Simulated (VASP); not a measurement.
# CdFe2 (P1) in VASP: a series of runs

CdFe2 is run at these levels: PBE; tasks: single point.

All numbers are computed with VASP 6.6.1; they aren't measurements. Logs are shortened: lines on timing, memory, paths and dates and some standing lists are left out, and cuts for length are marked.

## Step 1: The cell of the first run

The typed cell holds 3 atoms: a = 3.700 Å, b = 3.545 Å, c = 5.940 Å, α = 92.62°, β = 90.55°, γ = 122.61°.

## Step 2: Single point, PBE, collinear spin, antiferromagnetic start

INCAR reads:

```
SYSTEM = CdFe2
PREC = Accurate ; ENCUT = 600
EDIFF = 1E-6 ; ISMEAR = -1
SIGMA = 0.15 ; LREAL = .FALSE.
LASPH = .TRUE. ; NELM = 200
ALGO = Normal ; ISIF = 2
LWAVE = .FALSE. ; LCHARG = .FALSE.
ISPIN = 2 ; MAGMOM = 0 4 -4
LORBIT = 11 ; LMAXMIX = 4
GGA = PE ; NBANDS = 25
GGA_COMPAT = .FALSE.
```

KPOINTS reads:

```
Automatic mesh
0
G
  3 3 1
  0 0 0
```

POSCAR reads:

```
CdFe2
1.0
    3.6994560000     -0.0366160000     -0.0182280000
   -1.8814380000      3.0037690000     -0.0834550000
   -0.0297660000     -0.1745490000      5.9370660000
Cd Fe
1 2
Direct
    0.1031910000      0.3873590000      0.7319860000
    0.4084900000      1.0746610000      0.9752780000
    0.7815570000      0.7969580000      1.5421490000
```

Potentials or basis: VASP PAW PBE potentials, release 64 (Cd, Fe).

The run is started by

```bash
cat potpaw_PBE.64/Cd/POTCAR potpaw_PBE.64/Fe/POTCAR > POTCAR
mpirun -np 1 vasp_std > vasp.out
```

OUTCAR:

```text
SYSTEM = CdFe2
   PREC = Accurate
   ENCUT = 600
   EDIFF = 1E-6
   ISMEAR = -1
   LREAL = .FALSE.
   LASPH = .TRUE.
   NELM = 200
   ISIF = 2
   ISPIN = 2
   LORBIT = 11
   GGA = PE

 ion  position               nearest neighbor table
   1  0.103  0.387  0.732-   3 2.04   3 2.44   2 2.45   2 2.46   3 2.60   2 2.66
   2  0.408  0.075  0.975-   1 2.45   1 2.46   1 2.66
   3  0.782  0.797  0.542-   1 2.04   1 2.44   1 2.60

  LATTYP: Found a triclinic cell.
 ALAT       =     3.4813109321
 B/A-ratio  =     1.0627267079
 C/A-ratio  =     1.7061693154
 COS(alpha) =     0.0096449298
 COS(beta)  =     0.0568589562
 COS(gamma) =     0.5138988728

  Lattice vectors:

 A1 = (   1.8180180000,   2.9671530000,  -0.1016830000)
 A2 = (   3.6994560000,  -0.0366160000,  -0.0182280000)
 A3 = (   0.0297660000,   0.1745490000,  -5.9370660000)

Analysis of symmetry for initial positions (statically):
=====================================================================
 Subroutine PRICEL returns:
 Original cell was already a primitive cell.

 Routine SETGRP: Setting up the symmetry group for a
 triclinic supercell.

 Subroutine GETGRP returns: Found  1 space group operations
 (whereof  1 operations were pure point group operations)
 out of a pool of  2 trial point group operations.

The static configuration has the point symmetry C_1 .

Analysis of symmetry for dynamics (positions and initial velocities):
=====================================================================
 Subroutine PRICEL returns:
 Original cell was already a primitive cell.

 Routine SETGRP: Setting up the symmetry group for a
 triclinic supercell.

 Subroutine GETGRP returns: Found  1 space group operations
 (whereof  1 operations were pure point group operations)
 out of a pool of  2 trial point group operations.

The dynamic configuration has the point symmetry C_1 .

Analysis of structural, dynamic, and magnetic symmetry:
=====================================================================
 Subroutine PRICEL returns:
 Original cell was already a primitive cell.

 Routine SETGRP: Setting up the symmetry group for a
 triclinic supercell.

 Subroutine GETGRP returns: Found  1 space group operations
 (whereof  1 operations were pure point group operations)
 out of a pool of  2 trial point group operations.

The overall configuration has the point symmetry C_1 .

 Subroutine INISYM returns: Found  1 space group operations
 (whereof  1 operations are pure point group operations),
 and found     1 'primitive' translations

----------------------------------------------------------------------------------------

                                     Primitive cell

  volume of cell :      65.5039

  direct lattice vectors                    reciprocal lattice vectors
     3.699456000 -0.036616000 -0.018228000     0.272029642  0.170565453  0.006378447
    -1.881438000  3.003769000 -0.083455000     0.003367330  0.335298589  0.009874619
    -0.029766000 -0.174549000  5.937066000     0.000882520  0.005236831  0.168591751

  length of vectors
     3.699682106  3.545335230  5.939705890     0.321143868  0.335460864  0.168675374

  position of ions in fractional coordinates (direct lattice)
     0.103191000  0.387359000  0.731986000
     0.408490000  0.074661000  0.975278000
     0.781557000  0.796958000  0.542149000

  ion indices of the primitive-cell ions
   primitive index   ion index
                 1           1
                 2           2
                 3           3

----------------------------------------------------------------------------------------

 KPOINTS: Automatic mesh

Automatic generation of k-mesh.
 Grid dimensions read from file:
 generate k-points for:    3    3    1

 Generating k-lattice:

  Cartesian coordinates                     Fractional coordinates (reciprocal lattice)
     0.090676547  0.056855151  0.002126149     0.333333333 -0.000000000  0.000000000
     0.001122443  0.111766196  0.003291540     0.000000000  0.333333333  0.000000000
     0.000882520  0.005236831  0.168591751     0.000000000  0.000000000  1.000000000

  Length of vectors
     0.107047956  0.111820288  0.168675374

  Shift w.r.t. Gamma in fractional coordinates (k-lattice)
     0.000000000  0.000000000  0.000000000

 Subroutine IBZKPT returns following result:
 ===========================================

 Found      5 irreducible k-points:

 Following reciprocal coordinates:
            Coordinates               Weight
  0.000000  0.000000  0.000000      1.000000
  0.333333  0.000000  0.000000      2.000000
  0.000000  0.333333  0.000000      2.000000
  0.333333  0.333333 -0.000000      2.000000
 -0.333333  0.333333 -0.000000      2.000000
   k-points           NKPTS =      5   k-points in BZ     NKDIM =      5   number of bands    NBANDS=     25
   number of dos      NEDOS =    301   number of ions     NIONS =      3
   total plane-waves  NPLWV =  40320
   dimension x,y,z NGX =    30 NGY =   28 NGZ =   48
   dimension x,y,z NGXF=    60 NGYF=   56 NGZF=   96
   ions per type =               1   2
   NGX,Y,Z   is equivalent  to a cutoff of  13.48, 13.13, 13.43 a.u.
   NGXF,Y,Z  is equivalent  to a cutoff of  26.96, 26.26, 26.87 a.u.
 SYSTEM =  CdFe2
   PREC   = accura    normal or accurate (medium, high low for compatibility)
   ISTART =      0    job   : 0-new  1-cont  2-samecut
   ICHARG =      2    charge: 1-file 2-atom 10-const
   ISPIN  =      2    spin polarized calculation?
   LNONCOLLINEAR =      F non collinear calculations
   LSORBIT =      F    spin-orbit coupling
   LASPH  =      T    aspherical Exc in radial PAW
   ENCUT  =  600.0 eV  44.10 Ry    6.64 a.u.   7.39  7.08 11.86*2*pi/ulx,y,z
   NELM   =    200;   NELMIN=  2; NELMDL= -5     # of ELM steps
   EDIFF  = 0.1E-05   stopping-criterion for ELM
   LREAL  =      F    real-space projection
   EDIFFG = 0.1E-04   stopping-criterion for IOM
   NSW    =      0    number of steps for IOM
   IBRION =     -1    ionic relax: 0-MD 1-quasi-New 2-CG
   NFREE  =      0    steps in history (QN), initial steepest desc. (CG)
   ISIF   =      2    stress and relaxation
   ISYM   =      2    0-nonsym 1-usesym 2-fastsym
   POTIM  = 0.5000    time-step for ionic-motion
   TEBEG  =    0.0;   TEEND  =   0.0 temperature during run
   PSTRESS=    0.0 pullay stress
   NELECT =      28.0000    total number of electrons
   NUPDOWN=      -1.0000    fix difference up-down
   EMIN   =  10.00;   EMAX   =-10.00  energy-range for DOS
   EFERMI =   0.00;   METHOD = LEGACY
   ISMEAR =    -1;   SIGMA  =   0.15  broadening in eV -4-tet -1-fermi 0-gaus
   EFERMI_NEDOS =   21; number of points for ismear=-14 and -15
   IALGO  =     38    algorithm
   IMIX   =      4    mixing-type and parameters
     AMIX     =   0.40;   BMIX     =  1.00
     AMIX_MAG =   1.60;   BMIX_MAG =  1.00
  volume/ion in A,a.u.               =      21.83       147.35
  Fermi-wavevector in a.u.,A,eV,Ry     =   1.233214  2.330436 20.691965  1.520817
  Thomas-Fermi vector in A             =   2.367953
   LORBIT       =     11    0 simple, 1 ext, 2 COOP (PROOUT), +10 PAW based schemes
   GGA     = PE    functional components
   LHFCALC =     F    Hartree Fock is set to
   AEXX    =    0.0000 exact exchange contribution
   IVDW    =     0    specifies the selected vdW correction
   LEPSILON=     F    determine dielectric tensor
   LRPA    =     F    only Hartree local field effects (RPA)
 spin polarized calculation
  energy-cutoff  :      600.00
  volume of cell :       65.50
 maximum number of plane-waves:      2194
 NGX is ok and might be reduce to    30
   NGX = 15   NGY = 15   NGZ = 23

 number of electron      27.9999999 magnetization      -0.1985755

 number of electron      28.0000000 magnetization       0.1996647

 Free energy of the ion-electron system (eV)
  ---------------------------------------------------
  ext. energy  EPLUGINS =         0.00000000
  ---------------------------------------------------
  free energy    TOTEN  =        -9.70908849 eV

  energy without entropy =       -9.27512109  energy(sigma->0) =       -9.49210479

 E-fermi :   2.0102     XC(G=0):  -9.8368

 val. band max:        2.0091151340   @ k =   0.3333   0.3333  -0.0000
 cond. band min:       2.0464650081   @ k =   0.0000   0.3333   0.0000
 fundamental gap:      0.0373498741
 Fermi energy:         2.0102015396

 spin component 1

 k-point     1 :       0.0000    0.0000    0.0000
  band No.  band energies     occupation
      1      -7.9027      1.00000
      2      -7.6610      1.00000
      3      -7.6321      1.00000
      4      -7.2615      1.00000
      5      -7.0877      1.00000
      6      -5.5365      1.00000
[... 17 lines left out ...]
     24      13.5737      0.00000
     25      14.6403      0.00000
[... 88 lines left out ...]
      2      -7.7255      1.00000
      3      -7.3225      1.00000
      4      -7.2732      1.00000
      5      -6.9296      1.00000
      6      -3.9492      1.00000
[... 17 lines left out ...]
     24      13.2731      0.00000
     25      14.4577      0.00000
 Fermi energy:         2.0102015396

 spin component 2

 k-point     1 :       0.0000    0.0000    0.0000
  band No.  band energies     occupation
      1      -8.0100      1.00000
      2      -7.7253      1.00000
      3      -7.6817      1.00000
      4      -7.2751      1.00000
      5      -7.0946      1.00000
      6      -5.5392      1.00000
[... 17 lines left out ...]
     24      13.6232      0.00000
     25      14.7802      0.00000
[... 89 lines left out ...]
      3      -7.3412      1.00000
      4      -7.3148      1.00000
      5      -6.9342      1.00000
      6      -3.9462      1.00000
[... 17 lines left out ...]
     24      13.3801      0.00000
     25      14.4427      0.00000

------------------------ aborting loop because EDIFF is reached ----------------------------------------

  FORCE on cell =-STRESS in cart. coord.  units (eV):
  Direction    XX          YY          ZZ          XY          YZ          ZX
  --------------------------------------------------------------------------------------
  -------------------------------------------------------------------------------------
  Total        1.0753921     14.1408400      6.7635163      0.3823045      8.0311792      0.3558635
  in kB       26.3032948    345.8744662    165.4305953      9.3508859    196.4366909      8.7041585
  external PRESSURE =     179.2027854 kB  Pullay stress =       0.0000000 kB

 VOLUME and BASIS-vectors are now :
 -----------------------------------------------------------------------------
  energy-cutoff  :      600.00
  volume of cell :       65.50
      direct lattice vectors                 reciprocal lattice vectors
     3.699456000 -0.036616000 -0.018228000     0.272029642  0.170565453  0.006378447
    -1.881438000  3.003769000 -0.083455000     0.003367330  0.335298589  0.009874619
    -0.029766000 -0.174549000  5.937066000     0.000882520  0.005236831  0.168591751

 POSITION                                       TOTAL-FORCE (eV/Angst)
 -----------------------------------------------------------------------------------
     -0.36883      1.03199      4.31164        -0.884591      6.205158      3.865355
      1.34169      0.03907      5.77661         0.522902      0.686409      1.897521
      1.37577      2.27063      3.13802         0.361689     -6.891568     -5.762876
 -----------------------------------------------------------------------------------
    total drift:                               -0.000328      0.000338     -0.000186

  FREE ENERGIE OF THE ION-ELECTRON SYSTEM (eV)
  ---------------------------------------------------
  free  energy   TOTEN  =        -9.7090884936 eV

  energy  without entropy=       -9.2751210938  energy(sigma->0) =       -9.49210479

 total charge

# of ion       s       p       d       tot
------------------------------------------
    1        0.705   0.580   9.485  10.770
    2        0.349   0.232   6.189   6.769
    3        0.417   0.307   6.344   7.067
--------------------------------------------------
tot          1.471   1.119  22.017  24.607

 magnetization (x)

# of ion       s       p       d       tot
------------------------------------------
    1        0.009   0.002  -0.032  -0.021
    2        0.027   0.012   2.860   2.899
    3       -0.025  -0.008  -2.658  -2.690
--------------------------------------------------
tot          0.012   0.007   0.169   0.188
```

Wall time 41 s (1 thread of Intel Xeon 8481C, shared host); peak memory 0.22 GiB.

Results:

| Quantity | Value |
| --- | --- |
| Free energy | -9.7091 eV |
| Pressure | 17.9 GPa |
| Largest force | 8.991 eV/Å |
| Net moment | 0.20 μB per cell |
| Site moments | Cd -0.02; Fe +2.90, -2.69 μB |
| Valence electrons inside the program's atomic spheres | Cd 10.77; Fe 6.77, 7.07 |

Forces on the atoms (eV/Å):
```
Cd  -0.885  6.205  3.865
Fe   0.523  0.686  1.898
Fe   0.362 -6.892 -5.763
```

Stress tensor (GPa, compression positive):
```
 2.63  0.94  0.87
 0.94 34.59 19.64
 0.87 19.64 16.54
```

Caveat: the k points lie up to 1.06 Å⁻¹ apart, too coarse for converged energies, forces and pressures; forces of over 1 eV/Å act on the atoms, so gaps and moduli don't describe the material at rest.

## Step 3: Single point, PBE, collinear spin, ferromagnetic start

INCAR reads:

```
  ALGO = Normal
  EDIFF = 1E-6
  ENCUT = 600
  GGA = PE
  GGA_COMPAT = F
  ISIF = 2
  ISMEAR = -1
  ISPIN = 2
  LASPH = T
  LCHARG = T
  LELF = T
  LMAXMIX = 4
  LORBIT = 11
  LREAL = F
  LVHAR = T
  LWAVE = F
  MAGMOM = 0 1 1
  NBANDS = 25
  NELM = 200
  PREC = Accurate
  SIGMA = 0.15
```

KPOINTS reads:

```
k-points
0
Gamma
  3 3 1
```

POSCAR is that of step 2.

Potentials or basis: VASP PAW PBE potentials, release 64 (Cd, Fe).

The run is started by

```bash
cat potpaw_PBE.64/Cd/POTCAR potpaw_PBE.64/Fe/POTCAR > POTCAR
mpirun -np 1 vasp_std > vasp.out
```

Wall time 81 s (1 thread of Intel Xeon 8481C, shared host); peak memory 0.22 GiB.

The run converged. Its results:

| Property | Result |
| --- | --- |
| Free energy | -9.7863 eV |
| Pressure | 17.3 GPa |
| Largest force | 8.891 eV/Å |
| Net moment | 5.11 μB per cell |
| Site moments | Cd -0.09; Fe +2.79, +2.61 μB |
| Valence electrons inside the program's atomic spheres | Cd 10.77; Fe 6.78, 7.07 |

Forces in eV/Å, atoms in the order of the input:
```
Cd  -0.928  6.341  3.904
Fe   0.575  0.593  1.650
Fe   0.352 -6.934 -5.554
```

Stress tensor (GPa, compression positive):
```
 3.29  0.95  1.02
 0.95 35.94 19.75
 1.02 19.75 12.58
```

Levels at points of the mesh, in eV from the Fermi level:
Spin up:
```tsv
k point	band 14	band 15	band 16	band 17	band 18	band 19
(0.00, 0.00, 0.00)	-2.01	-1.90	-1.56	-0.76	-0.47	8.63
```
Spin down:
```tsv
k point	band 9	band 10	band 11	band 12	band 13	band 14	band 15	band 16
(0.00, 0.00, 0.00)	-0.73	-0.53	0.18	0.25	0.33	0.42	0.47	0.51
```

Caveat: the k points lie up to 1.06 Å⁻¹ apart, too coarse for converged energies, forces and pressures; forces of over 1 eV/Å act on the atoms, so gaps and moduli don't describe the material at rest.
